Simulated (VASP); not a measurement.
# SrZrBr6 (Cm) in VASP: single point with PBEsol

Aim: the single point of SrZrBr6 with PBEsol.

Program: VASP 6.6.1. These are calculated values, not measurements. Logs are shortened: lines on timing, memory, paths and dates and some standing lists are left out, and cuts for length are marked.

**1. The cell of the first run**

The typed cell holds 8 atoms: a = 5.942 Å, b = 5.942 Å, c = 10.617 Å, α = 89.99°, β = 89.99°, γ = 93.70°.

**2. Single point, PBEsol**

Contents of INCAR:

```
ALGO     = Normal         # electronic algorithm
EDIFF    = 1E-6           # SCF threshold, eV
ENCUT    = 520            # plane-wave cutoff, eV
GGA      = PS             # functional
ISIF     = 2              # what is computed and relaxed
ISMEAR   = -1             # smearing method
LASPH    = T              # aspherical terms in the spheres
LCHARG   = F              # write CHGCAR
LREAL    = F              # projectors in reciprocal space
LWAVE    = F              # write WAVECAR
NBANDS   = 42             # bands
NELM     = 80             # most SCF steps
PREC     = Accurate       # precision mode
SIGMA    = 0.03           # smearing width, eV
```

Contents of KPOINTS:

```
k-points
0
Gamma
  4 4 2
```

Contents of POSCAR:

```
SrZrBr6
1.0
    4.0638861000     -4.3351597716      0.0009876686
    4.0638861000      4.3351597716      0.0009876686
    0.0010601815      0.0000000000     10.6169209521
Sr Zr Br
1 1 6
Direct
    1.0599543896      1.0599543896      0.7417055317
    0.0449398613      0.0449398613      0.2417619211
    0.4531786214      0.0110329686      0.2417778800
    0.0110329686      0.4531786214      0.2417778800
    0.5585921696      1.0604003923      0.7417277441
    1.0604003923      0.5585921696      0.7417277441
   -0.0941413774     -0.0941413774      0.4504704190
   -0.0939560355     -0.0939560355      1.0330518600
```

Potentials or basis: VASP PAW PBE potentials, release 64 (Sr_sv, Zr_sv, Br).

Run with:

```bash
> cat potpaw_PBE.64/Sr_sv/POTCAR potpaw_PBE.64/Zr_sv/POTCAR potpaw_PBE.64/Br/POTCAR > POTCAR
> mpirun -np 1 vasp_std > vasp.out
```

OUTCAR:

```text
EDIFF = 1E-6
   ENCUT = 520
   GGA = PS
   ISIF = 2
   ISMEAR = -1
   LASPH = T
   LREAL = F
   NELM = 80
   PREC = Accurate

 ion  position               nearest neighbor table
   1  0.060  0.060  0.742-   5 2.96   6 2.96   6 2.98   5 2.98   8 3.34   7 3.34
   2  0.045  0.045  0.242-   3 2.45   4 2.45   7 2.49   8 2.49
   3  0.453  0.011  0.242-   2 2.45
   4  0.011  0.453  0.242-   2 2.45
   5  0.559  0.060  0.742-   1 2.96   1 2.98
   6  0.060  0.559  0.742-   1 2.96   1 2.98
   7  0.906  0.906  0.450-   2 2.49   1 3.34
   8  0.906  0.906  0.033-   2 2.49   1 3.34

  LATTYP: Found a base centered monoclinic cell.
 ALAT       =     8.1277724400
 B/A-ratio  =     1.0667522507
 C/A-ratio  =     1.3062522460
 COS(beta)  =    -0.0003428932

  Lattice vectors:

 A1 = (  -4.0638861000,   4.3351597716,  -0.0009876686)
 A2 = (  -4.0638861000,  -4.3351597716,  -0.0009876686)
 A3 = (   0.0010601815,   0.0000000000,  10.6169209521)

Analysis of symmetry for initial positions (statically):
=====================================================================
 Subroutine PRICEL returns:
 Original cell was already a primitive cell.

 Routine SETGRP: Setting up the symmetry group for a
 base centered monoclinic supercell.

 Subroutine GETGRP returns: Found  2 space group operations
 (whereof  2 operations were pure point group operations)
 out of a pool of  4 trial point group operations.

The static configuration has the point symmetry C_1h.

Analysis of symmetry for dynamics (positions and initial velocities):
=====================================================================
 Subroutine PRICEL returns:
 Original cell was already a primitive cell.

 Routine SETGRP: Setting up the symmetry group for a
 base centered monoclinic supercell.

 Subroutine GETGRP returns: Found  2 space group operations
 (whereof  2 operations were pure point group operations)
 out of a pool of  4 trial point group operations.

The dynamic configuration has the point symmetry C_1h.

 Subroutine INISYM returns: Found  2 space group operations
 (whereof  2 operations are pure point group operations),
 and found     1 'primitive' translations

[... 95 lines left out ...]
   EDIFF  = 0.1E-05   stopping-criterion for ELM
   LREAL  =      F    real-space projection
   EDIFFG = 0.1E-04   stopping-criterion for IOM
   NSW    =      0    number of steps for IOM
   IBRION =     -1    ionic relax: 0-MD 1-quasi-New 2-CG
   NFREE  =      0    steps in history (QN), initial steepest desc. (CG)
   ISIF   =      2    stress and relaxation
   ISYM   =      2    0-nonsym 1-usesym 2-fastsym
   POTIM  = 0.5000    time-step for ionic-motion
   TEBEG  =    0.0;   TEEND  =   0.0 temperature during run
   PSTRESS=    0.0 pullay stress
   NELECT =      64.0000    total number of electrons
   NUPDOWN=      -1.0000    fix difference up-down
   EMIN   =  10.00;   EMAX   =-10.00  energy-range for DOS
   EFERMI =   0.00;   METHOD = LEGACY
   ISMEAR =    -1;   SIGMA  =   0.03  broadening in eV -4-tet -1-fermi 0-gaus
   EFERMI_NEDOS =   21; number of points for ismear=-14 and -15
   IALGO  =     38    algorithm
   IMIX   =      4    mixing-type and parameters
     AMIX     =   0.40;   BMIX     =  1.00
     AMIX_MAG =   1.60;   BMIX_MAG =  1.00
  volume/ion in A,a.u.               =      46.76       315.56
  Fermi-wavevector in a.u.,A,eV,Ry     =   0.908817  1.717415 11.237708  0.825948
  Thomas-Fermi vector in A             =   2.032788
   LORBIT       =      0    0 simple, 1 ext, 2 COOP (PROOUT), +10 PAW based schemes
   GGA     = PS    functional components
   LHFCALC =     F    Hartree Fock is set to
   AEXX    =    0.0000 exact exchange contribution
   IVDW    =     0    specifies the selected vdW correction
   LEPSILON=     F    determine dielectric tensor
   LRPA    =     F    only Hartree local field effects (RPA)
 non-spin polarized calculation
  energy-cutoff  :      520.00
  volume of cell :      374.09
 maximum number of plane-waves:     10109
 NGX is ok and might be reduce to    48

 number of electron      64.0000000 magnetization

 Free energy of the ion-electron system (eV)
  ---------------------------------------------------
  ext. energy  EPLUGINS =         0.00000000
  ---------------------------------------------------
  free energy    TOTEN  =       -33.62514144 eV

  energy without entropy =      -33.62514143  energy(sigma->0) =      -33.62514144

 E-fermi :  -0.2858     XC(G=0):  -6.5178

 val. band max:       -0.7965905160   @ k =   0.5000   0.5000   0.0000
 cond. band min:       0.2190197657   @ k =   0.0000   0.0000   0.0000
 fundamental gap:      1.0156102817
 Fermi energy:        -0.2857780172

 k-point     1 :       0.0000    0.0000    0.0000
  band No.  band energies     occupation
      1     -51.0276      2.00000
      2     -34.9558      2.00000
      3     -29.1766      2.00000
      4     -29.1708      2.00000
      5     -29.0814      2.00000
      6     -17.1460      2.00000
[... 619 lines left out ...]
     41       5.0190      0.00000
     42       5.1731      0.00000

------------------------ aborting loop because EDIFF is reached ----------------------------------------

  FORCE on cell =-STRESS in cart. coord.  units (eV):
  Direction    XX          YY          ZZ          XY          YZ          ZX
  --------------------------------------------------------------------------------------
  -------------------------------------------------------------------------------------
  Total        0.1128926      0.1260744      0.0577457      0.0000000      0.0000000     -0.0001667
  in kB        0.4835049      0.5399609      0.2473176      0.0000000      0.0000000     -0.0007139
  external PRESSURE =       0.4235945 kB  Pullay stress =       0.0000000 kB

 VOLUME and BASIS-vectors are now :
 -----------------------------------------------------------------------------
  energy-cutoff  :      520.00
  volume of cell :      374.09
      direct lattice vectors                 reciprocal lattice vectors
     4.063886100 -4.335159772  0.000987669     0.123034947 -0.115336003 -0.000012286
     4.063886100  4.335159772  0.000987669     0.123034947  0.115336003 -0.000012286
     0.001060182  0.000000000 10.616920952    -0.000022891  0.000000000  0.094189269

 POSITION                                       TOTAL-FORCE (eV/Angst)
 -----------------------------------------------------------------------------------
      0.48808      0.00000      7.87475         0.003712     -0.000000      0.000130
      0.36552      0.00000      2.56686        -0.007524     -0.000000      0.000064
      1.88676     -1.91677      2.56740         0.018152     -0.023878     -0.000189
      1.88676      1.91677      2.56740         0.018152      0.023878     -0.000189
      2.51630     -2.15974      7.87548        -0.000943      0.002050     -0.000057
      2.51630      2.15974      7.87548        -0.000943     -0.002050     -0.000057
      7.36309      0.00000      4.78440        -0.015141     -0.000000      0.014596
      7.36415      0.00000      0.35270        -0.015463     -0.000000     -0.014297
 -----------------------------------------------------------------------------------
    total drift:                                0.000000     -0.000000     -0.000289

  FREE ENERGIE OF THE ION-ELECTRON SYSTEM (eV)
  ---------------------------------------------------
  free  energy   TOTEN  =       -33.6251414382 eV

  energy  without entropy=      -33.6251414326  energy(sigma->0) =      -33.62514144
```

OSZICAR:

```text
N       E                     dE             d eps       ncg     rms          rms(c)
DAV:   1     0.534053121988E+03    0.53405E+03   -0.26340E+04  1176   0.125E+03
DAV:   2     0.223621629595E+02   -0.51169E+03   -0.49442E+03  1602   0.282E+02
DAV:   3    -0.334326712137E+02   -0.55795E+02   -0.55493E+02  1632   0.884E+01
DAV:   4    -0.362187053862E+02   -0.27860E+01   -0.27789E+01  2118   0.185E+01
DAV:   5    -0.363141502709E+02   -0.95445E-01   -0.95427E-01  1584   0.234E+00    0.217E+01
DAV:   6    -0.339570369765E+02    0.23571E+01   -0.40433E+00  1456   0.984E+00    0.119E+01
DAV:   7    -0.337011860432E+02    0.25585E+00   -0.12060E+00  1672   0.476E+00    0.415E+00
DAV:   8    -0.336625677587E+02    0.38618E-01   -0.24140E-01  1544   0.204E+00    0.991E-01
DAV:   9    -0.336469833220E+02    0.15584E-01   -0.27809E-02  1664   0.649E-01    0.683E-01
DAV:  10    -0.336308058155E+02    0.16178E-01   -0.15068E-02  1496   0.632E-01    0.224E-01
DAV:  11    -0.336278003080E+02    0.30055E-02   -0.61617E-03  1670   0.277E-01    0.134E-01
DAV:  12    -0.336249760932E+02    0.28242E-02   -0.40105E-03  1510   0.306E-01    0.104E-01
DAV:  13    -0.336249824563E+02   -0.63631E-05   -0.18010E-03  1598   0.136E-01    0.394E-02
DAV:  14    -0.336251075734E+02   -0.12512E-03   -0.21611E-04  1718   0.531E-02    0.204E-02
DAV:  15    -0.336251350684E+02   -0.27495E-04   -0.27613E-05  1484   0.228E-02    0.874E-03
DAV:  16    -0.336251401735E+02   -0.51051E-05   -0.36099E-06  1188   0.860E-03    0.445E-03
DAV:  17    -0.336251412429E+02   -0.10694E-05   -0.91290E-07   988   0.477E-03    0.154E-03
DAV:  18    -0.336251414382E+02   -0.19528E-06   -0.27049E-07   944   0.217E-03
   1 F= -.33625141E+02 E0= -.33625141E+02  d E =-.558482E-08
```

Run time: 2.6 min. Hardware: 1 thread of Intel Xeon 6975P-C (Granite Rapids), shared host; peak memory 0.56 GiB.

What came out:

```yaml
Free_energy: -33.6251 eV
Pressure: 0.0 GPa
Largest_force: 0.030 eV/Å
Band_gap_on_the_k_mesh: 1.02 eV (least direct gap 1.27 eV)
```

Forces on the atoms (eV/Å):
```
Sr   0.004  0.000  0.000
Zr  -0.008  0.000  0.000
Br   0.018 -0.024  0.000
Br   0.018  0.024  0.000
Br  -0.001  0.002  0.000
Br  -0.001 -0.002  0.000
Br  -0.015  0.000  0.015
Br  -0.015  0.000 -0.014
```

Levels at points of the mesh, in eV from the valence-band top:
```tsv
k point	band 28	band 29	band 30	band 31	band 32	band 33	band 34	band 35	band 36	band 37
(0.00, 0.00, 0.00)	-1.26	-0.95	-0.65	-0.55	-0.26	1.02	1.53	1.56	1.63	2.06
(0.50, 0.00, 0.00)	-1.16	-0.90	-0.77	-0.77	-0.70	1.27	1.48	1.55	2.00	3.16
(0.50, 0.50, 0.00)	-1.72	-1.42	-0.90	-0.82	0.00	1.39	1.47	1.87	3.05	3.15
(0.00, 0.00, 0.50)	-1.25	-0.96	-0.63	-0.55	-0.26	1.05	1.53	1.56	1.66	2.00
(0.50, 0.00, 0.50)	-1.16	-0.88	-0.78	-0.76	-0.70	1.30	1.46	1.56	1.96	3.17
(0.50, 0.50, 0.50)	-1.69	-1.41	-0.88	-0.84	0.00	1.41	1.43	1.85	3.04	3.16
```

Caveat: the PAW data sets were made with another functional, which shifts forces and pressure a little. A k mesh can miss the band edges.
